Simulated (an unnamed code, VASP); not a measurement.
## One calculation of SiNi2, two programs

File INCAR:

```
PREC = Accurate ; ENCUT = 600
EDIFF = 1E-6 ; ISMEAR = 0
SIGMA = 0.2 ; LREAL = False
LASPH = True ; NELM = 120
ALGO = Normal ; ISIF = 2
LWAVE = False ; LCHARG = False
GGA = PE ; NBANDS = 60
GGA_COMPAT = False
```

The input KPOINTS:

```
Automatic mesh
0
Gamma
  6 6 2
```

POSCAR

```
SiNi2
1.0
    3.9119261427      0.0000000000      0.0000000000
   -1.9559630714      3.3878274173      0.0000000000
    0.0000000000      0.0000000000      9.9829055593
Si Ni
4 8
Direct
    0.3333333333      0.6666666667      0.3750000000
    0.3333333333      0.6666666667      0.8750000000
    0.6666666667      0.3333333333      0.1250000000
    0.6666666667      0.3333333333      0.6250000000
    1.0000000000      0.0000000000      0.5000000000
    0.0000000000      0.0000000000      0.0000000000
    0.0000000000      0.0000000000      0.2500000000
    0.0000000000      0.0000000000      0.7500000000
    0.3333333333      0.6666666667      0.1250000000
    0.3333333333      0.6666666667      0.6250000000
    0.6666666667      0.3333333333      0.3750000000
    0.6666666667      0.3333333333      0.8750000000
```

Input for the unnamed code:

```yaml
crystal:
  lattice:
    - [3.9119261427, 0.0, 0.0]
    - [-1.9559630714, 3.3878274173, 0.0]
    - [0.0, 0.0, 9.9829055593]
  atoms:
    - { symbol: Si, position: [0.3333333333, 0.6666666667, 0.375] }
    - { symbol: Si, position: [0.3333333333, 0.6666666667, 0.875] }
    - { symbol: Si, position: [0.6666666667, 0.3333333333, 0.125] }
    - { symbol: Si, position: [0.6666666667, 0.3333333333, 0.625] }
    - { symbol: Ni, position: [1.0, 0.0, 0.5] }
    - { symbol: Ni, position: [0.0, 0.0, 0.0] }
    - { symbol: Ni, position: [0.0, 0.0, 0.25] }
    - { symbol: Ni, position: [0.0, 0.0, 0.75] }
    - { symbol: Ni, position: [0.3333333333, 0.6666666667, 0.125] }
    - { symbol: Ni, position: [0.3333333333, 0.6666666667, 0.625] }
    - { symbol: Ni, position: [0.6666666667, 0.3333333333, 0.375] }
    - { symbol: Ni, position: [0.6666666667, 0.3333333333, 0.875] }
basis:
  ecutwfc: 420
kpoints:
  mp_grid: { grid: [6, 6, 2] }
hamiltonian:
  xc: pbe
scf:
  occupations: { method: gaussian, width: 0.2 }
  lower_state_search: "off"
output:
  forces: true
  stress: true
  eigenvalues: true
```

Alike in both runs: task single point; functional PBE; k mesh 6 × 6 × 2; occupations gaussian, width 0.2 eV; no spin polarisation.

|  | VASP | unnamed code |
| --- | --- | --- |
| version | VASP 6.6.1 | unnamed code |
| potentials or method | VASP PAW PBE potentials, release 64 (Si, Ni) | scalar-relativistic, plane waves, PAW |
| plane-wave cutoff (eV) | 600 | 420 |
| valence electrons in the cell | 96 | 160 |

|  | VASP | unnamed code | unnamed code less VASP |
| --- | --- | --- | --- |
| gap on the k mesh at the Fermi level (eV) | none | none | - |
| pressure (GPa) | 0.0 | 0.0 | +0.02 |
| traceless stress, the component that is largest in VASP (GPa) | -0.12 | 0.00 | +0.126 |

A gap of «none» marks a metal or a gap that the smearing closes. VASP's potentials hold 96 valence electrons a cell and the unnamed code's 160, so a difference there can come from the potentials and not from the codes.

Time and hardware:

- unnamed code: 4.3 s of wall time on 1 thread of an AMD EPYC 9R45 (Zen 5), started by `dft run input.yaml --threads 1 --pin off --max-ram 2560MiB --backend cpu --events-out ev --progress --plain --runs-dir out`.

Each run was timed once on a host shared with other jobs, which can slow it. A run may also have computed things that aren't shown. The unnamed code was a development build. These times show the scale of the cost.
